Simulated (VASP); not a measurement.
Crystal: W.

```
W
1.0
     0.00000   -3.18356    0.00000
    -3.18356    0.00000    0.00000
     0.00000    0.00000   -3.18356
W
2
Direct
  0.46533 0.50481 0.48808
  0.03467 0.99519 0.01192
```

- Program: VASP 6.6.1
- Task: relaxation of cell and atoms
- Functional: PBE
- Potentials or basis: VASP PAW PBE potentials, release 64 (W_sv)
- Cutoff: 600 eV
- k mesh: 10 × 10 × 10
- Occupations: gaussian, width 0.15 eV
- Spin: no spin polarisation

At the start: pressure 6.1 GPa; volume 16.13 Å³/atom.

Q: How do energy, volume and symmetry change on relaxing?

A: Over 10 steps the energy falls by 143.4 meV/atom and the volume is 16.17 Å³/atom (+0.2 %); space group P2_1/m (No. 11, to 0.1 Å) before, Im-3m (No. 229, to 0.1 Å).

Step by step:
```csv
step,energy change (eV),largest force (eV/Å),pressure (GPa),volume (Å³)
1,0.0000,2.4233,6.15,32.27
2,-0.0648,0.0139,-21.85,35.24
3,-0.1713,0.9069,-11.50,33.83
4,-0.2168,0.9139,11.00,31.33
5,-0.2837,0.0281,-0.01,32.34
6,-0.2837,0.0215,0.30,32.31
7,-0.2866,0.0574,0.00,32.33
8,-0.2867,0.0528,0.03,32.33
9,-0.2868,0.0162,-0.05,32.34
10,-0.2868,0.0026,-0.07,32.34
```

Final structure:
```xyz
2
Lattice="-0.0001 -3.1854 0.0003 -3.1862 -0.0001 -0.0001 -0.0001 0.0002 -3.1862" Properties=species:S:1:pos:R:3 pbc="T T T"
W    -1.5932   -1.5928   -1.5931
W    -0.0002   -3.1850   -3.1860
```

Time and hardware: the PBE cell relaxation behind this (2 atoms in its input) took 64 min (wall time) on one MPI rank of Intel Xeon 8259CL. Command: `mpirun -np 1 vasp_std > vasp.out`. The host was shared with other jobs.
